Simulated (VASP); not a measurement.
Write the native input for VASP 6.6.1 that does the following.

| Property | Result |
| --- | --- |
| Task | single point |
| Functional | PBE |
| Potentials or basis | VASP PAW PBE potentials, release 64 (Hg, Te) |
| Cutoff | 520 eV |
| k mesh | 3 × 3 × 1 |
| Occupations | gaussian, width 0.02 eV |
| Spin | no spin polarisation |
| Dipole correction | no |
| Further INCAR settings | ALGO = Normal; EDIFF = 1e-06; NBANDS = 36 |

The structure of HgTe lies in POSCAR:

```
HgTe
1.0
    4.9667564475      0.0000000000      0.0000000000
   -2.4833782238      4.3013372580      0.0000000000
    0.0000000000      0.0000000000     10.3047425148
Hg Te
3 3
Direct
    0.2775572053      0.2775572053      0.0000000000
    0.0000000000      0.7224427947      0.6666666667
    0.7224427947      0.0000000000      0.3333333333
    0.5137683138      0.5137683138      0.5000000000
    0.0000000000      0.4862316862      0.1666666667
    0.4862316862      0.0000000000      0.8333333333
```

The input as run:

INCAR

```
SYSTEM = HgTe
  ALGO = Normal
  EDIFF = 1E-6
  ENCUT = 520
  GGA = PE
  ISIF = 2
  ISMEAR = 0
  LASPH = .TRUE.
  LCHARG = .FALSE.
  LREAL = .FALSE.
  LWAVE = .FALSE.
  NBANDS = 36
  NELM = 100
  PREC = Accurate
  SIGMA = 0.02
```

KPOINTS

```
k-points
0
G
  3 3 1
  0 0 0
```

Potentials or basis: VASP PAW PBE potentials, release 64 (Hg, Te).

Launch:

```sh
$ cat potpaw_PBE.64/Hg/POTCAR potpaw_PBE.64/Te/POTCAR > POTCAR
$ mpirun -np 1 vasp_std > vasp.out
```

It gave:

```json
{
  "Pressure": "0.1 GPa",
  "Largest force": "0.040 eV/Å",
  "Band gap on the k mesh": "1.01 eV, direct"
}
```

Caveat: the k points lie up to 0.61 Å⁻¹ apart; spin-orbit coupling is left out, which moves the levels of the heavy elements.

Wall time 34 s on 1 thread of Intel(R) Xeon(R) Platinum 8488C (Sapphire Rapids) (shared host), peak memory 0.33 GiB.
